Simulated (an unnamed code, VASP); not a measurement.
**One calculation of Cu, two programs**

```
Cu
1.0
     4.60940    0.00000    0.00000
     0.00000    4.60940    0.00000
     0.00000    0.00000    4.60940
Cu
8
Cartesian
  2.3047 2.3047 2.3047
  0.0000 0.0000 0.0000
  1.1523 0.0000 2.3047
  2.3047 1.1523 0.0000
  2.3047 3.4570 0.0000
  3.4570 0.0000 2.3047
  0.0000 2.3047 3.4570
  0.0000 2.3047 1.1523
```

Alike in both runs: task relaxation of cell and atoms; functional PBE; k mesh 8 × 8 × 8; occupations gaussian, width 0.1 eV; no spin polarisation.

|  | VASP | unnamed code |
| --- | --- | --- |
| version | VASP 6.6.1 | unnamed code |
| potentials or method | VASP PAW PBE potentials, release 64 (Cu) | scalar-relativistic, plane waves, PAW |
| plane-wave cutoff (eV) | 600 | 420 |
| valence electrons in the cell | 88 | 152 |

The unnamed code gave:

* gap on the k mesh at the Fermi level, each at its own relaxed structure (eV): none
* relaxed volume (Å³/atom): 12.28
* relaxed length of the cell vector where the two differ most in proportion (Å): 4.614

**Question.** Estimate VASP's values.

**Answer.** gap on the k mesh at the Fermi level, each at its own relaxed structure (eV): none; relaxed volume (Å³/atom): 12.37; relaxed length of the cell vector where the two differ most in proportion (Å): 4.626.

A gap of «none» marks a metal or a gap that the smearing closes. VASP's potentials hold 88 valence electrons a cell and the unnamed code's 152, so a difference there can come from the potentials and not from the codes.
